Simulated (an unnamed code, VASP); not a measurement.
# One calculation of KNaHCl, two programs

```xyz
4
Lattice="4.1386 0.0000 0.0000 -2.0693 3.5841 0.0000 0.0000 0.0000 7.0783" Properties=species:S:1:pos:R:3 pbc="T T T"
K     2.0693    1.1947    4.1114
Na    0.0000    0.0000    0.5189
H     2.0693    1.1947    6.6209
Cl    0.0000    2.3894    2.3073
```

Change from the starting cell: species swapped into the CaGaSiH type (P3m1, No. 156).

Alike in both runs: functional PBE; k mesh 4 × 4 × 3; occupations gaussian, width 0.15 eV; no spin polarisation.

The unnamed code relaxed the structure, and its values are those at the end. VASP's run is a single point on that final structure, the one shown.

```csv
,VASP,unnamed code
version,VASP 6.6.1,unnamed code
potentials or method,"VASP PAW PBE potentials, release 64 (K_sv, Na_pv, H, Cl), cutoff 500 eV","scalar-relativistic, plane waves, PAW"
valence electrons in the cell,24,26
```

The unnamed code gave:

```
gap on the k mesh at the Fermi level (eV) : 3.05
least direct gap on the mesh (eV)         : 3.65
pressure (GPa)                            : 0.1
rms of the force components (eV/Å)        : 0.025
```

Q: Estimate VASP's values.

A: gap on the k mesh at the Fermi level (eV): 3.05; least direct gap on the mesh (eV): 3.65; pressure (GPa): 0.1; rms of the force components (eV/Å): 0.021.

The functional is the same, so the differences come from potentials, cutoffs and numerics. VASP's potentials hold 24 valence electrons a cell and the unnamed code's 26, so a difference there can come from the potentials and not from the codes.

The k mesh is coarse, so the values compare programs but aren't converged.

How long it took:

- unnamed code: 29 s of wall time on 1 thread of an Arm Neoverse V1, started by `dft run input.yaml --threads 1 --pin off --max-ram 2560MiB --backend cpu --events-out ev --progress --plain --runs-dir out`.

Each run was timed once on a shared host, so it is rough. The unnamed code's time covers its whole relaxation, of 13 steps. The unnamed code was a development build.
